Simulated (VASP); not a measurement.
Wanted: the native input for a VASP 6.6.1 run.

```yaml
Task: single point
Functional: PBE
Potentials_or_basis: VASP PAW PBE potentials, release 64 (Nd, Hf_pv)
Cutoff: 520 eV
k_mesh: 6 × 6 × 6
Occupations: gaussian, width 0.2 eV
Spin: no spin polarisation
Dipole_correction: no
Further_INCAR_settings: ALGO = Normal; EDIFF = 1e-06; NBANDS = 19
```

The structure of NdHf lies in POSCAR:

```
NdHf
1.0
    0.0000000000      3.0956687628      3.0956687628
    3.0956687628      0.0000000000      3.0956687628
    3.0956687628      3.0956687628      0.0000000000
Nd Hf
1 1
Direct
    0.0000000000      0.0000000000      0.0000000000
    0.5000000000      0.5000000000      0.5000000000
```

These files were run (other wordings do the same):

INCAR

```
PREC = Accurate
ENCUT = 520
EDIFF = 1E-6
ISMEAR = 0
SIGMA = 0.2
LREAL = False
LASPH = True
NELM = 100
ALGO = Normal
ISIF = 2
LWAVE = False
LCHARG = True
GGA = PE
LELF = True
LVHAR = True
NBANDS = 19
```

KPOINTS

```
regular mesh
0
Gamma
  6 6 6
```

Potentials or basis: VASP PAW PBE potentials, release 64 (Nd, Hf_pv).

Launch:

```sh
$ cat potpaw_PBE.64/Nd/POTCAR potpaw_PBE.64/Hf_pv/POTCAR > POTCAR
$ mpirun -np 1 vasp_std > vasp.out
```

Results of the run:

| Quantity | Value |
| --- | --- |
| Pressure | -4.9 GPa |
| Band gap on the k mesh | zero (band 12 reaches 4.18 eV, above the bottom of band 13 at 3.14 eV) |

Caveat: spin-orbit coupling is left out, which moves the levels of the heavy elements; without U or exact exchange the f levels are misplaced, which can close gaps and shift moments and volumes.

It used 190 s of CPU time on 1 thread of AMD EPYC 7R13 Processor (Zen 3), with other jobs on the host.
